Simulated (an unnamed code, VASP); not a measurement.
# BaTe in VASP and in the unnamed code

```
Ba Te
1.0
     0.00000    3.41000    3.41000
     3.41000    0.00000    3.41000
     3.41000    3.41000    0.00000
Ba Te
1 1
Direct
  0.00000 0.00000 0.00000
  0.47067 0.52933 0.47067
```

Change from the starting cell: all Te atoms moved -0.200 Å, as atom 2 along Cartesian [0 1 0].

Alike in both runs: task single point; functional r2SCAN; k mesh 8 × 8 × 8; occupations gaussian, width 0.05 eV; no spin polarisation.

|  | VASP | unnamed code |
| --- | --- | --- |
| version | VASP 6.6.1 | unnamed code |
| potentials or method | VASP PAW PBE potentials, release 64 (Ba_sv, Te) | scalar-relativistic, plane waves, PAW |
| plane-wave cutoff (eV) | 520 | 500 |
| valence electrons in the cell | 16 | 26 |

The unnamed code gave:

- gap on the k mesh at the Fermi level (eV): 1.84
- least direct gap on the mesh (eV): 2.13
- pressure (GPa): 4.4
- traceless stress, the component that is largest in VASP (GPa): 1.23
- rms of the force components (eV/Å): 0.409

Task: What did VASP give for the same quantities?

Result: gap on the k mesh at the Fermi level (eV): 1.75; least direct gap on the mesh (eV): 2.07; pressure (GPa): 4.9; traceless stress, the component that is largest in VASP (GPa): 1.29; rms of the force components (eV/Å): 0.428.

VASP's potentials were made for PBE, not for r2SCAN. Atom by atom the forces differ by 0.019 eV/Å (rms over components). VASP's potentials hold 16 valence electrons a cell and the unnamed code's 26, so a difference there can come from the potentials and not from the codes.

Neither program's run includes spin-orbit coupling.
